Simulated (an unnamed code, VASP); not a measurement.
# PbS in VASP and in the unnamed code

```
Pb S
1.0
     2.11266    1.21975    3.45192
    -2.11266    1.21975    3.45192
     0.00000   -2.43949    3.45192
Pb S
1 1
Cartesian
  0.0000 0.0000 10.1545
  0.0000 0.0000 4.9193
```

Alike in both runs: task single point; functional PBE; k mesh 9 × 9 × 9; occupations gaussian, width 0.05 eV; no spin polarisation.

|  | VASP | unnamed code |
| --- | --- | --- |
| version | VASP 6.6.1 | unnamed code |
| potentials or method | VASP PAW PBE potentials, release 64 (Pb_d, S) | scalar-relativistic, plane waves, PAW |
| plane-wave cutoff (eV) | 520 | 420 |
| valence electrons in the cell | 20 | 20 |

The unnamed code gave:

| Quantity | Value |
| --- | --- |
| pressure (GPa) | 0.9 |
| rms of the force components (eV/Å) | 0.012 |

Task: What did VASP give for the same quantities?

Result: Pressure (GPa): 0.8; rms of the force components (eV/Å): 0.012.

Atom by atom the forces differ by 0.000 eV/Å (rms over components). The functional is the same, so the differences come from potentials, cutoffs and numerics.

Neither program's run includes spin-orbit coupling.

Cost of the runs:

|  | VASP | unnamed code |
| --- | --- | --- |
| wall time | not given | 15 s |
| run on | 1 core | 1 thread |
| processor | Intel Xeon Platinum 8488C (Sapphire Rapids) | Intel Xeon Platinum 8488C (Sapphire Rapids) |
| launch command | `mpirun -np 1 vasp_std > vasp.out` | `dft run input.yaml --threads 1 --pin off --max-ram 2560MiB --backend cpu --events-out ev --progress --plain --runs-dir out` |

Each run was timed once on a host shared with other jobs, which can slow it. A run may also have computed things that aren't shown. The unnamed code was a development build.
